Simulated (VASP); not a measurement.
# NiMoIrPdW (P3m1) in VASP: a series of runs

NiMoIrPdW is run at these levels: PBE, BLYP; tasks: single point, relaxation of cell and atoms.

Program: VASP 6.6.1. These are calculated values, not measurements. Logs are shortened: lines on timing, memory, paths and dates and some standing lists are left out, and cuts for length are marked.

## (1) The cell of the first run

Symmetry: P3m1, No. 156, trigonal system. The conventional cell has a = 2.697 Å, b = 2.697 Å, c = 11.018 Å, α = 90.00°, β = 90.00°, γ = 120.00°. Within 3.3 Å of Ni (site symmetry 3m) lie 3 W at 2.53 Å and 3 Pd at 2.57 Å and 6 Ni at 2.70 Å. Within 3.4 Å of Mo (site symmetry 3m) lie 1 W at 2.58 Å and 3 Ir at 2.64 Å and 6 Mo at 2.70 Å. Pd (site symmetry 3m) has 3 Ni at 2.57 Å and 6 Pd at 2.70 Å and 3 Ir at 2.74 Å within 3.4 Å. Ir (site symmetry 3m) has 3 Mo at 2.64 Å and 6 Ir at 2.70 Å and 3 Pd at 2.74 Å within 3.5 Å. Within 3.3 Å of W (site symmetry 3m) lie 3 Ni at 2.53 Å and 1 Mo at 2.58 Å and 6 W at 2.70 Å.

## (2) Single point, PBE, collinear spin, ferromagnetic start

Input file INCAR:

```
SYSTEM = NiMoIrPdW
PREC = Accurate ; ENCUT = 520
EDIFF = 1E-6 ; ISMEAR = -1
SIGMA = 0.05 ; LREAL = .False.
LASPH = .True. ; NELM = 150
ALGO = Normal ; ISIF = 2
LWAVE = .False. ; LCHARG = .False.
ISPIN = 2 ; MAGMOM = 1 1 0 0.6 0
LORBIT = 11 ; LMAXMIX = 4
GGA = PE ; NBANDS = 40
```

Input file KPOINTS:

```
Automatic mesh
0
Gamma
  8 8 2
  0 0 0
```

Input file POSCAR:

```
NiMoIrPdW
1.0
    2.6969378864      0.0000000000      0.0000000000
   -1.3484689432      2.3356167221      0.0000000000
    0.0000000000      0.0000000000     11.0182969062
Ni Mo Pd Ir W
1 1 1 1 1
Direct
    0.0000000000      0.0000000000      0.7113659743
    0.6666666667      0.3333333333      0.2962667863
    0.6666666667      0.3333333333      0.8974343150
    0.0000000000      0.0000000000      0.1025054141
    0.6666666667      0.3333333333      0.5301075102
```

Potentials or basis: VASP PAW PBE potentials, release 64 (Ni, Mo_sv, Pd, Ir, W_sv).

On the command line:

```
cat potpaw_PBE.64/Ni/POTCAR potpaw_PBE.64/Mo_sv/POTCAR potpaw_PBE.64/Pd/POTCAR potpaw_PBE.64/Ir/POTCAR potpaw_PBE.64/W_sv/POTCAR > POTCAR
mpirun -np 1 vasp_std > vasp.out
```

OUTCAR:

```text
SYSTEM = NiMoIrPdW
   PREC = Accurate
   ENCUT = 520
   EDIFF = 1E-6
   ISMEAR = -1
   LREAL = .False.
   LASPH = .True.
   NELM = 150
   ISIF = 2
   ISPIN = 2
   LORBIT = 11
   GGA = PE

 ion  position               nearest neighbor table
   1  0.000  0.000  0.711-   5 2.53   5 2.53   5 2.53   3 2.57   3 2.57   3 2.57
   2  0.667  0.333  0.296-   5 2.58   4 2.64   4 2.64   4 2.64
   3  0.667  0.333  0.897-   1 2.57   1 2.57   1 2.57   4 2.74   4 2.74   4 2.74
   4  0.000  0.000  0.103-   2 2.64   2 2.64   2 2.64   3 2.74   3 2.74   3 2.74
   5  0.667  0.333  0.530-   1 2.53   1 2.53   1 2.53   2 2.58

  LATTYP: Found a hexagonal cell.
 ALAT       =     2.6969378864
 C/A-ratio  =     4.0854841195

  Lattice vectors:

 A1 = (   2.6969378864,   0.0000000000,   0.0000000000)
 A2 = (  -1.3484689432,   2.3356167221,   0.0000000000)
 A3 = (   0.0000000000,   0.0000000000,  11.0182969062)

Analysis of symmetry for initial positions (statically):
=====================================================================
 Subroutine PRICEL returns:
 Original cell was already a primitive cell.

 Routine SETGRP: Setting up the symmetry group for a
 hexagonal supercell.

 Subroutine GETGRP returns: Found  6 space group operations
 (whereof  6 operations were pure point group operations)
 out of a pool of 24 trial point group operations.

The static configuration has the point symmetry C_3v.

Analysis of symmetry for dynamics (positions and initial velocities):
=====================================================================
 Subroutine PRICEL returns:
 Original cell was already a primitive cell.

 Routine SETGRP: Setting up the symmetry group for a
 hexagonal supercell.

 Subroutine GETGRP returns: Found  6 space group operations
 (whereof  6 operations were pure point group operations)
 out of a pool of 24 trial point group operations.

The dynamic configuration has the point symmetry C_3v.

Analysis of structural, dynamic, and magnetic symmetry:
=====================================================================
 Subroutine PRICEL returns:
 Original cell was already a primitive cell.

 Routine SETGRP: Setting up the symmetry group for a
 hexagonal supercell.

 Subroutine GETGRP returns: Found  6 space group operations
 (whereof  6 operations were pure point group operations)
 out of a pool of 24 trial point group operations.

The overall configuration has the point symmetry C_3v.

 Subroutine INISYM returns: Found  6 space group operations
 (whereof  6 operations are pure point group operations),
 and found     1 'primitive' translations

----------------------------------------------------------------------------------------

                                     Primitive cell

  volume of cell :      69.4044

  direct lattice vectors                    reciprocal lattice vectors
     2.696937886  0.000000000  0.000000000     0.370790890  0.214076220  0.000000000
    -1.348468943  2.335616722  0.000000000     0.000000000  0.428152441  0.000000000
     0.000000000  0.000000000 11.018296906     0.000000000  0.000000000  0.090758128

  length of vectors
     2.696937886  2.696937886 11.018296906     0.428152441  0.428152441  0.090758128

  position of ions in fractional coordinates (direct lattice)
     0.000000000  0.000000000  0.711365974
     0.666666667  0.333333333  0.296266786
     0.666666667  0.333333333  0.897434315
     0.000000000  0.000000000  0.102505414
     0.666666667  0.333333333  0.530107510

  ion indices of the primitive-cell ions
   primitive index   ion index
                 1           1
                 2           2
                 3           3
                 4           4
                 5           5

----------------------------------------------------------------------------------------

 KPOINTS: Automatic mesh

Automatic generation of k-mesh.
 Grid dimensions read from file:
 generate k-points for:    8    8    2

 Generating k-lattice:

  Cartesian coordinates                     Fractional coordinates (reciprocal lattice)
[... 44 lines left out ...]
   LRPA    =     F    only Hartree local field effects (RPA)
 spin polarized calculation
  energy-cutoff  :      520.00
  volume of cell :       69.40
 maximum number of plane-waves:      1891
 NGX is ok and might be reduce to    20

 number of electron      56.9999990 magnetization       0.0010261

 Free energy of the ion-electron system (eV)
  ---------------------------------------------------
  ext. energy  EPLUGINS =         0.00000000
  ---------------------------------------------------
  free energy    TOTEN  =       -41.93980122 eV

  energy without entropy =      -41.90381676  energy(sigma->0) =      -41.92180899

 E-fermi :  11.2279     XC(G=0): -13.6193

 val. band max:       11.2197834256   @ k =   0.0000   0.0000   0.5000
 cond. band min:      11.2700017143   @ k =   0.3750  -0.0000   0.5000
 fundamental gap:      0.0502182887
 Fermi energy:        11.2279169549

 spin component 1

 k-point     1 :       0.0000    0.0000    0.0000
  band No.  band energies     occupation
      1     -62.5949      1.00000
      2     -49.8062      1.00000
      3     -27.0290      1.00000
      4     -26.0944      1.00000
      5     -26.0944      1.00000
      6     -23.9304      1.00000
[... 32 lines left out ...]
     39      20.7743      0.00000
[... 816 lines left out ...]
     39      19.9233      0.00000
     40      20.3004      0.00000
 Fermi energy:        11.2279169549

 spin component 2

 k-point     1 :       0.0000    0.0000    0.0000
  band No.  band energies     occupation
      1     -62.5948      1.00000
      2     -49.8062      1.00000
      3     -27.0288      1.00000
      4     -26.0943      1.00000
      5     -26.0943      1.00000
      6     -23.9303      1.00000
[... 32 lines left out ...]
     39      20.7745      0.00000
[... 816 lines left out ...]
     39      19.9236      0.00000
     40      20.3006      0.00000

------------------------ aborting loop because EDIFF is reached ----------------------------------------

  FORCE on cell =-STRESS in cart. coord.  units (eV):
  Direction    XX          YY          ZZ          XY          YZ          ZX
  --------------------------------------------------------------------------------------
  -------------------------------------------------------------------------------------
  Total        8.9078209      8.9078209      8.9027758     -0.0000000      0.0000000      0.0000000
  in kB      205.6340675    205.6340676    205.5176031     -0.0000000      0.0000000      0.0000000
  external PRESSURE =     205.5952461 kB  Pullay stress =       0.0000000 kB

 VOLUME and BASIS-vectors are now :
 -----------------------------------------------------------------------------
  energy-cutoff  :      520.00
  volume of cell :       69.40
      direct lattice vectors                 reciprocal lattice vectors
     2.696937886  0.000000000  0.000000000     0.370790890  0.214076220  0.000000000
    -1.348468943  2.335616722  0.000000000     0.000000000  0.428152441  0.000000000
     0.000000000  0.000000000 11.018296906     0.000000000  0.000000000  0.090758128

 POSITION                                       TOTAL-FORCE (eV/Angst)
 -----------------------------------------------------------------------------------
      0.00000      0.00000      7.83804         0.000000     -0.000000      0.046898
      1.34847      0.77854      3.26436        -0.000000      0.000000      0.005835
      1.34847      0.77854      9.88820         0.000000     -0.000000     -0.016620
      0.00000      0.00000      1.12944         0.000000      0.000000     -0.040197
      1.34847      0.77854      5.84088        -0.000000      0.000000      0.004084
 -----------------------------------------------------------------------------------
    total drift:                               -0.000001      0.000001     -0.000232

  FREE ENERGIE OF THE ION-ELECTRON SYSTEM (eV)
  ---------------------------------------------------
  free  energy   TOTEN  =       -41.9398012205 eV

  energy  without entropy=      -41.9038167565  energy(sigma->0) =      -41.92180899

 total charge

# of ion       s       p       d       tot
------------------------------------------
    1        0.491   0.489   8.365   9.345
    2        2.393   6.207   4.113  12.714
    3        0.543   0.581   8.544   9.668
    4        0.718   0.731   7.041   8.490
    5        2.458   6.305   3.492  12.256
--------------------------------------------------
tot          6.603  14.313  31.556  52.473

 magnetization (x)

# of ion       s       p       d       tot
------------------------------------------
    1       -0.000   0.000   0.000   0.000
    2        0.000   0.000   0.000   0.000
    3        0.000   0.000  -0.000  -0.000
    4        0.000   0.000  -0.000  -0.000
    5        0.000   0.000   0.000   0.000
--------------------------------------------------
tot          0.000   0.000   0.000   0.000
```

Run time: 2.6 min. Hardware: 1 thread of Intel Xeon Platinum 8259CL at 2.50GHz (Skylake/Cascade Lake), shared host; peak memory 0.28 GiB.

What came out:

- Free energy: -41.9398 eV
- Pressure: 20.6 GPa
- Largest force: 0.047 eV/Å
- Net moment: 0.00 μB per cell
- Valence electrons inside the program's atomic spheres: Ni 9.35; Mo 12.71; Pd 9.67; Ir 8.49; W 12.26

Forces in eV/Å, atoms in the order of the input:
```
Ni   0.000  0.000  0.047
Mo   0.000  0.000  0.006
Pd   0.000  0.000 -0.017
Ir   0.000  0.000 -0.040
W    0.000  0.000  0.004
```

Caveat: the cell stands under pressure; the moments typed at the start vanished in this run; spin-orbit coupling is left out, which moves the levels of the heavy elements.

## (3) Single point, PBE, collinear spin, ferromagnetic start

This run uses another cell than the first one, of 14.36 Å³/atom.

Input file INCAR:

```
SYSTEM = NiMoIrPdW
ALGO = Normal
EDIFF = 1E-6
ENCUT = 520
GGA = PE
ISIF = 2
ISMEAR = -1
ISPIN = 2
LASPH = .TRUE.
LCHARG = .FALSE.
LMAXMIX = 4
LORBIT = 11
LREAL = .FALSE.
LWAVE = .FALSE.
MAGMOM = 1 1 0 0.6 0
NBANDS = 40
NELM = 150
PREC = Accurate
SIGMA = 0.05
```

Input file KPOINTS:

```
k-points
0
G
  8 8 2
  0 0 0
```

Input file POSCAR:

```
NiMoIrPdW
1.0
    2.7266612460      0.0000000000      0.0000000000
   -1.3633306230      2.3613579066      0.0000000000
    0.0000000000      0.0000000000     11.1490966402
Ni Mo Pd Ir W
1 1 1 1 1
Direct
    0.0000000000      0.0000000000      0.7107387800
    0.6666666667      0.3333333333      0.2956955219
    0.6666666667      0.3333333333      0.8979702183
    0.0000000000      0.0000000000      0.1033365390
    0.6666666667      0.3333333333      0.5299389408
```

Potentials or basis: VASP PAW PBE potentials, release 64 (Ni, Mo_sv, Pd, Ir, W_sv).

On the command line:

```
cat potpaw_PBE.64/Ni/POTCAR potpaw_PBE.64/Mo_sv/POTCAR potpaw_PBE.64/Pd/POTCAR potpaw_PBE.64/Ir/POTCAR potpaw_PBE.64/W_sv/POTCAR > POTCAR
mpirun -np 1 vasp_std > vasp.out
```

Wall time 2.8 min (1 thread of Intel Xeon Platinum 8259CL at 2.50GHz (Skylake/Cascade Lake), shared host); peak memory 0.28 GiB.

The run converged. Its results:

| Property | Result |
| --- | --- |
| Free energy | -42.1675 eV |
| Pressure | 10.3 GPa |
| Largest force | 0.042 eV/Å |
| Net moment | 0.00 μB per cell |
| Valence electrons inside the program's atomic spheres | Ni 9.28; Mo 12.63; Pd 9.58; Ir 8.39; W 12.18 |

Forces in eV/Å, atoms in the order of the input:
```
Ni   0.000  0.000  0.042
Mo   0.000  0.000  0.012
Pd   0.000  0.000 -0.014
Ir   0.000  0.000 -0.036
W    0.000  0.000 -0.003
```

Levels at points of the mesh, in eV from the Fermi level:
Spin up:
```
           k point  band 26  band 27  band 28  band 29  band 30  band 31
(0.00, 0.00, 0.00)    -1.50    -0.99    -0.92    -0.92    -0.12    -0.12
(0.50, 0.00, 0.00)    -0.40    -0.06     1.02     1.04     1.25     2.12
(0.00, 0.00, 0.50)    -1.40    -1.15    -1.02    -1.02     0.00     0.00
(0.50, 0.00, 0.50)    -0.05     0.15     0.84     1.09     1.28     1.33
```
Spin down:
```csv
k point,band 24,band 25,band 26,band 27,band 28,band 29,band 30,band 31,band 32,band 33
"(0.00, 0.00, 0.00)",-1.63,-1.50,-1.50,-0.99,-0.92,-0.92,-0.12,-0.12,0.10,0.25
"(0.50, 0.00, 0.00)",-0.56,-0.53,-0.40,-0.06,1.02,1.04,1.25,2.12,2.17,2.99
"(0.00, 0.00, 0.50)",-1.66,-1.40,-1.40,-1.15,-1.02,-1.02,0.00,0.00,0.18,0.18
"(0.50, 0.00, 0.50)",-0.47,-0.39,-0.05,0.15,0.84,1.09,1.28,1.33,2.68,2.89
```

Caveat: the cell stands under pressure; the moments typed at the start vanished in this run; spin-orbit coupling is left out, which moves the levels of the heavy elements.

## (4) Relaxation of cell and atoms, BLYP, collinear spin, ferromagnetic start

This run uses another cell than the first one, of 14.97 Å³/atom.

Input file INCAR:

```
PREC     = Accurate       # precision mode
ENCUT    = 600            # plane-wave cutoff, eV
EDIFF    = 1E-6           # SCF threshold, eV
ISMEAR   = -1             # smearing method
SIGMA    = 0.05           # smearing width, eV
LREAL    = F              # projectors in reciprocal space
LASPH    = T              # aspherical terms in the spheres
NELM     = 150            # most SCF steps
ALGO     = Normal         # electronic algorithm
ISIF     = 3              # what is computed and relaxed
LWAVE    = F              # write WAVECAR
LCHARG   = F              # write CHGCAR
ISPIN    = 2              # spin polarisation
MAGMOM   = 1 1 0 0.6 0    # initial moments
LORBIT   = 11             # projections on sites
LMAXMIX  = 4              # l up to which the mixer works
GGA      = B5             # functional
ALDAX    = 1.0          
AGGAX    = 1.0          
AGGAC    = 1.0          
ALDAC    = 0.0          
IBRION   = 2              # ionic algorithm
NSW      = 60             # ionic steps
EDIFFG   = -0.01          # ionic threshold
```

Input file KPOINTS:

```
regular mesh
0
Gamma
  8 8 2
```

Input file POSCAR:

```
NiMoIrPdW
1.0
    2.7607800000      0.0000000000      0.0000000000
   -1.3803900000      2.3909000000      0.0000000000
    0.0000000000      0.0000000000     11.3405100000
Ni Mo Pd Ir W
1 1 1 1 1
Direct
    0.0000000000      0.0000000000      0.7091700000
    0.6666700000      0.3333300000      0.2942500000
    0.6666700000      0.3333300000      0.8990100000
    0.0000000000      0.0000000000      0.1060400000
    0.6666700000      0.3333300000      0.5292100000
```

On the command line:

```
cat potpaw_PBE.64/Ni/POTCAR potpaw_PBE.64/Mo_sv/POTCAR potpaw_PBE.64/Pd/POTCAR potpaw_PBE.64/Ir/POTCAR potpaw_PBE.64/W_sv/POTCAR > POTCAR
mpirun -np 1 vasp_std > vasp.out
```

Wall time 2 h (1 thread of Oxide Virtual Turin-like, shared host); peak memory 0.43 GiB.

It converged, with:

- Free energy: -36.3385 eV
- Relaxed volume: 15.76 Å³/atom
- Relaxed cell: a = 2.814 Å, b = 2.814 Å, c = 11.496 Å, α = 90.00°, β = 90.00°, γ = 120.00°
- Space group after relaxing (to 0.1 Å): P3m1 (No. 156)
- Energy gained by relaxing: 29.8 meV/atom
- Ionic steps: 13
- Pressure after relaxing: 0.0 GPa
- Largest force after relaxing: 0.004 eV/Å
- Net moment: 0.00 μB per cell
- Valence electrons inside the program's atomic spheres: Ni 9.20; Mo 12.49; Pd 9.40; Ir 8.20; W 12.04

Forces in eV/Å, atoms in the order of the input:
```
Ni   0.000  0.000 -0.004
Mo   0.000  0.000  0.002
Pd   0.000  0.000  0.003
Ir   0.000  0.000  0.001
W    0.000  0.000 -0.002
```

Step by step:
```tsv
step	energy change (eV)	largest force (eV/Å)	pressure (GPa)	volume (Å³)
1	0.0000	0.5873	12.10	74.86
2	0.4135	0.8980	-17.53	87.79
3	-0.1452	0.1318	-0.24	78.95
4	-0.1455	0.1257	-0.30	78.86
5	-0.1123	0.2683	5.51	76.84
6	-0.1455	0.1200	0.04	78.76
7	-0.1477	0.0770	0.00	78.80
8	-0.1480	0.1027	-0.01	78.83
9	-0.1487	0.0367	-0.06	78.83
10	-0.1489	0.0362	-0.10	78.83
11	-0.1489	0.0105	0.19	78.71
12	-0.1489	0.0203	0.09	78.78
13	-0.1490	0.0039	0.00	78.82
```

Final structure:
```yaml
crystal:
  lattice:
    - [2.81365, 0.00000, 0.00000]
    - [-1.40683, 2.43668, 0.00000]
    - [0.00000, 0.00000, 11.49591]
  atoms:
    - { symbol: Ni, position: [0.00000, 0.00000, 0.70815] }
    - { symbol: Mo, position: [0.66667, 0.33333, 0.29610] }
    - { symbol: Pd, position: [0.66667, 0.33333, 0.89731] }
    - { symbol: Ir, position: [0.00000, 0.00000, 0.10627] }
    - { symbol: W, position: [0.66667, 0.33333, 0.52985] }
```

Levels at points of the mesh, in eV from the Fermi level:
Spin up:
```csv
k point,band 24,band 25,band 26,band 27,band 28,band 29,band 30,band 31,band 32,band 33
"(0.00, 0.00, 0.00)",-1.49,-1.38,-1.38,-0.82,-0.82,-0.69,-0.11,-0.11,0.20,0.20
"(0.50, 0.00, 0.00)",-0.50,-0.38,-0.31,-0.05,0.84,1.03,1.10,2.01,2.25,2.63
"(0.50, 0.50, 0.00)",-0.50,-0.38,-0.31,-0.05,0.84,1.03,1.10,2.01,2.25,2.63
"(0.00, 0.00, 0.50)",-1.51,-1.30,-1.30,-0.91,-0.90,-0.90,-0.01,-0.01,0.14,0.14
"(0.50, 0.00, 0.50)",-0.44,-0.37,-0.04,0.30,0.87,0.91,1.18,1.35,2.54,2.56
"(0.50, 0.50, 0.50)",-0.44,-0.37,-0.04,0.30,0.87,0.91,1.18,1.35,2.54,2.56
```
Spin down:
```tsv
k point	band 25	band 26	band 27	band 28	band 29	band 30	band 31	band 32
(0.00, 0.00, 0.00)	-1.38	-1.38	-0.82	-0.82	-0.69	-0.11	-0.11	0.20
(0.50, 0.00, 0.00)	-0.38	-0.31	-0.05	0.84	1.03	1.10	2.01	2.25
(0.50, 0.50, 0.00)	-0.38	-0.31	-0.05	0.84	1.03	1.10	2.01	2.25
(0.00, 0.00, 0.50)	-1.30	-1.30	-0.91	-0.90	-0.90	-0.01	-0.01	0.14
(0.50, 0.00, 0.50)	-0.37	-0.04	0.30	0.87	0.91	1.18	1.35	2.54
(0.50, 0.50, 0.50)	-0.37	-0.04	0.30	0.87	0.91	1.18	1.35	2.54
```

Caveat: the moments typed at the start vanished in this run; the PAW data sets were made with another functional, which shifts forces and pressure a little; spin-orbit coupling is left out, which moves the levels of the heavy elements.

## (5) The runs side by side

```csv
task,level,cell,cutoff (eV),gap on the mesh (eV),pressure (GPa),moment (μB),largest force (eV/Å)
single point,PBE,"a = 2.697, b = 2.697, c = 11.018 Å, angles 90.0, 90.0, 120.0°, 5 atoms, atomic positions A",520,none,20.6,0.00,0.05
single point,PBE,"a = 2.727, b = 2.727, c = 11.149 Å, angles 90.0, 90.0, 120.0°, 5 atoms, atomic positions B",520,none,10.3,0.00,0.04
relaxation of cell and atoms,BLYP,"relaxed from a = 2.761, b = 2.761, c = 11.341 Å, angles 90.0, 90.0, 120.0°, 5 atoms, atomic positions C",600,none,0.0,0.00,-
```

Alike in all rows: potentials or basis VASP PAW PBE potentials, release 64 (Ni, Mo_sv, Pd, Ir, W_sv); spin collinear, ferromagnetic start; k mesh 8 × 8 × 2; smearing fermi-dirac 0.05 eV.

Caveats: the moments typed at the start vanished in this run; spin-orbit coupling is left out, which moves the levels of the heavy elements; the cell stands under pressure (at least some runs); the PAW data sets were made with another functional, which shifts forces and pressure a little (at least some runs).

Absolute energies hang on the potentials; compare differences alone.

The gap in the log of VASP goes by the Fermi energy; the results here count the filled bands.